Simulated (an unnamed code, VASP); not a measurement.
**CdI2: VASP beside the unnamed code**

The input INCAR:

```
PREC = Accurate
ENCUT = 500
EDIFF = 1E-6
ISMEAR = -1
SIGMA = 0.05
LREAL = F
LASPH = T
NELM = 120
ALGO = Normal
ISIF = 2
LWAVE = F
LCHARG = F
GGA = PE
NBANDS = 20
GGA_COMPAT = F
```

KPOINTS

```
Automatic mesh
0
Gamma
  7 7 4
```

File POSCAR:

```
CdI2
1.0
    4.2155159203      0.0000000000      0.0000000000
   -2.1077579601      3.6507438771      0.0000000000
    0.0000000000      0.0000000000      6.8129650559
I Cd
2 1
Direct
    0.6666666667      0.3333333333      0.7508000000
    0.3333333333      0.6666666667      0.2492000000
    0.0000000000      0.0000000000      0.0000000000
```

input.yaml

```yaml
crystal:
  lattice:
    - [4.2155159203, 0.0, 0.0]
    - [-2.1077579601, 3.6507438771, 0.0]
    - [0.0, 0.0, 6.8129650559]
  atoms:
    - { symbol: I, position: [0.6666666667, 0.3333333333, 0.7508] }
    - { symbol: I, position: [0.3333333333, 0.6666666667, 0.2492] }
    - { symbol: Cd, position: [0.0, 0.0, 0.0] }
kpoints:
  mp_grid: { grid: [7, 7, 4] }
scf:
  occupations: { method: fermi_dirac, width: 0.05 }
hamiltonian:
  xc: pbe
  pseudopotentials: { kind: all_electron, lapw: { basis_error: 0.001 } }
output:
  forces: true
  stress: true
  eigenvalues: true
```

Change from the starting cell: volume scaled by 0.98.

Alike in both runs: task single point; functional PBE; k mesh 7 × 7 × 4; occupations fermi-dirac, width 0.05 eV; no spin polarisation.

|  | VASP | unnamed code |
| --- | --- | --- |
| version | VASP 6.6.1 | unnamed code |
| potentials or method | VASP PAW PBE potentials, release 64 (I, Cd), cutoff 500 eV | all-electron LAPW, scalar-relativistic |

VASP gave:

```
gap on the k mesh at the Fermi level (eV) : 2.43
least direct gap on the mesh (eV)         : 2.69
pressure (GPa)                            : 2.8
rms of the force components (eV/Å)        : 0.124
```

Q: Which values does the unnamed code return?

A: gap on the k mesh at the Fermi level (eV): 2.44; least direct gap on the mesh (eV): 2.71; pressure (GPa): 2.7; rms of the force components (eV/Å): 0.113.

Atom by atom the forces differ by 0.011 eV/Å (rms over components). The unnamed code ran all-electron here, and VASP with PAW potentials.

Neither program's run includes spin-orbit coupling.

How long it took:

|  | VASP | unnamed code |
| --- | --- | --- |
| wall time | not given | 11 s |
| run on | 1 core | 2 threads |
| processor | Intel Xeon 6975P-C (Granite Rapids) | Arm Neoverse V2 |
| launch command | `mpirun -np 1 vasp_std > vasp.out` | `dft run input.yaml --threads 2 --pin off --max-ram 6144MiB --backend cpu --events-out ev --progress --plain --runs-dir out` |

Each run was timed once on a shared host, so it is rough. A run may also have computed things that aren't shown. The unnamed code was a development build.
